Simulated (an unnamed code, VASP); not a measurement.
One calculation of AlIn3Sb2, two programs

Contents of INCAR:

```
ALGO     = Normal         # electronic algorithm
EDIFF    = 1E-6           # SCF threshold, eV
EDIFFG   = -0.04          # ionic threshold
ENCUT    = 600            # plane-wave cutoff, eV
GGA      = PE             # functional
IBRION   = 2              # ionic algorithm
ISIF     = 3              # what is computed and relaxed
ISMEAR   = 0              # smearing method
LASPH    = T              # aspherical terms in the spheres
LCHARG   = F              # write CHGCAR
LREAL    = F              # projectors in reciprocal space
LWAVE    = F              # write WAVECAR
NELM     = 100            # most SCF steps
NSW      = 90             # ionic steps
PREC     = Accurate       # precision mode
SIGMA    = 0.1            # smearing width, eV
```

File KPOINTS:

```
k-points
0
Gamma
  3 3 4
```

POSCAR

```
AlIn3Sb2
1.0
    6.1692080500      0.0000000000      0.0000000000
   -3.0846040300      5.3426908900      0.0000000000
    0.0000000000      0.0000000000      5.4005863500
Al In Sb
1 3 2
Direct
    0.0000000000      0.0000000000      0.5000000000
    0.5000000000      0.0000000000      0.0000000000
    0.0000000000      0.5000000000      0.0000000000
    0.5000000000      0.5000000000      0.0000000000
    0.3333333300      0.6666666700      0.5000000000
    0.6666666700      0.3333333300      0.5000000000
```

Input for the unnamed code:

```yaml
crystal:
  lattice:
    - [6.16920805, 0.0, 0.0]
    - [-3.08460403, 5.34269089, 0.0]
    - [0.0, 0.0, 5.40058635]
  atoms:
    - { symbol: Al, position: [0.0, 0.0, 0.5] }
    - { symbol: In, position: [0.5, 0.0, 0.0] }
    - { symbol: In, position: [0.0, 0.5, 0.0] }
    - { symbol: In, position: [0.5, 0.5, 0.0] }
    - { symbol: Sb, position: [0.33333333, 0.66666667, 0.5] }
    - { symbol: Sb, position: [0.66666667, 0.33333333, 0.5] }
basis:
  ecutwfc: 420
kpoints:
  mp_grid: { grid: [3, 3, 4] }
hamiltonian:
  xc: pbe
scf:
  occupations: { method: gaussian, width: 0.1 }
  lower_state_search: "off"
output:
  forces: true
  stress: true
  eigenvalues: true
relax:
  adjacent_minimum: "off"
  f_tol: 0.04
  max_steps: 70
  cell: { stress_tol: 0.4 }
```

Alike in both runs: task relaxation of cell and atoms; functional PBE; k mesh 3 × 3 × 4; occupations gaussian, width 0.1 eV; no spin polarisation.

|  | VASP | unnamed code |
| --- | --- | --- |
| version | VASP 6.6.1 | unnamed code |
| potentials or method | VASP PAW PBE potentials, release 64 (Al, In_d, Sb) | scalar-relativistic, plane waves, PAW |
| plane-wave cutoff (eV) | 600 | 420 |
| valence electrons in the cell | 52 | 72 |

|  | VASP | unnamed code | unnamed code less VASP |
| --- | --- | --- | --- |
| gap on the k mesh at the Fermi level, each at its own relaxed structure (eV) | none | none | - |
| relaxed volume (Å³/atom) | 29.27 | 29.59 | +0.312 |
| relaxed length of the cell vector where the two differ most in proportion (Å) | 5.716 | 5.814 | +0.0983 |

A gap of «none» marks a metal or a gap that the smearing closes. VASP's potentials hold 52 valence electrons a cell and the unnamed code's 72, so a difference there can come from the potentials and not from the codes.

The k mesh is coarse, so the values compare programs but aren't converged. Spin-orbit coupling is off throughout.

Time and hardware:

|  | unnamed code | VASP |
| --- | --- | --- |
| wall time | 25 s | not given |
| run on | 1 thread | 1 core |
| processor | AMD EPYC 7R43 (Zen 3) | Intel Xeon 8259CL |
| launch command | `dft run input.yaml --threads 1 --pin off --max-ram 2560MiB --backend cpu --events-out ev --progress --plain --runs-dir out` | `mpirun -np 1 vasp_std > vasp.out` |

Each run was timed once on a host shared with other jobs, which can slow it. The unnamed code's time covers its whole relaxation, of 5 steps. The unnamed code was a development build.
